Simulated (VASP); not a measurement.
# SnBiO2: single point with PBE

SnBiO2:

```xyz
4
Lattice="3.4539 0.0000 0.0000 -1.7269 2.9911 0.0000 0.0000 0.0000 7.1153" Properties=species:S:1:pos:R:3 pbc="T T T"
Sn    0.0000    0.0000    3.5577
Bi    0.0000    0.0000    0.0000
O     0.0000    1.9941    1.3749
O     1.7269    0.9970    5.7404
```

The cell was generated, and may not be a known phase.

* Program: VASP 6.6.1
* Task: single point
* Functional: PBE
* Potentials or basis: VASP PAW PBE potentials, release 64 (Sn_d, Bi_d, O)
* Cutoff: 600 eV
* k mesh: 6 × 6 × 3
* Occupations: gaussian, width 0.2 eV
* Spin: no spin polarisation

| Item | Value |
| --- | --- |
| Pressure | 0.1 GPa |
| Largest force | 0.041 eV/Å |
| Band gap on the k mesh | zero (an odd number of electrons rules out a gap without spin polarisation) |

Forces in eV/Å, atoms in the order of the input:
```
Sn   0.000  0.000  0.000
Bi   0.000  0.000  0.000
O    0.000  0.000  0.041
O    0.000  0.000 -0.041
```

Levels at points of the mesh, in eV from the Fermi level:
```tsv
k point	band 18	band 19	band 20	band 21	band 22	band 23
(0.00, 0.00, 0.00)	-2.53	-2.53	-0.98	-0.60	4.00	5.26
(0.50, 0.00, 0.00)	-2.62	-2.47	-1.70	-1.31	1.11	3.68
```

Run time: 100 s on 1 thread of Intel(R) Xeon(R) Processor (Emerald Rapids), on a shared host, peak memory 0.22 GiB.

Caveat: spin-orbit coupling is left out, which moves the levels of the heavy elements; an odd number of electrons without spin polarisation forces a metal; a magnetic or distorted state may lie lower.
